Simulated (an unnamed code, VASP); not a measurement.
**Mn: VASP beside the unnamed code**

```
Mn
1.0
     0.00000    2.41445    2.41445
     2.41445    0.00000    2.41445
     2.41445    2.41445    0.00000
Mn
2
Cartesian
  0.6036 0.6036 0.6036
  4.2253 4.2253 4.2253
```

Alike in both runs: task single point; functional r2SCAN; k mesh 13 × 13 × 13; occupations fermi-dirac, width 0.1 eV; no spin polarisation.

|  | VASP | unnamed code |
| --- | --- | --- |
| version | VASP 6.6.1 | unnamed code |
| potentials or method | VASP PAW PBE potentials, release 64 (Mn_sv) | plane waves (500 eV) with PAW, scalar-relativistic |
| plane-wave cutoff (eV) | 750 | 500 |
| valence electrons in the cell | 30 | 30 |

|  | VASP | unnamed code | unnamed code less VASP |
| --- | --- | --- | --- |
| pressure (GPa) | 6.9 | 7.1 | +0.16 |

VASP's potentials were made for PBE, not for r2SCAN.

How long it took:

|  | VASP | unnamed code |
| --- | --- | --- |
| wall time | not given | 10 s |
| run on | 1 core | 1 thread |
| processor | AMD EPYC 7571 | Intel Xeon Platinum 8259CL (Skylake/Cascade Lake) |
| launch command | `mpirun -np 1 vasp_std > vasp.out` | `dft run input.yaml --threads 1 --pin off --max-ram 3584MiB --backend cpu --events-out ev --progress --plain --runs-dir out` |

Each run was timed once on a host shared with other jobs, which can slow it. A time includes anything else that the run computed. The unnamed code was a development build.
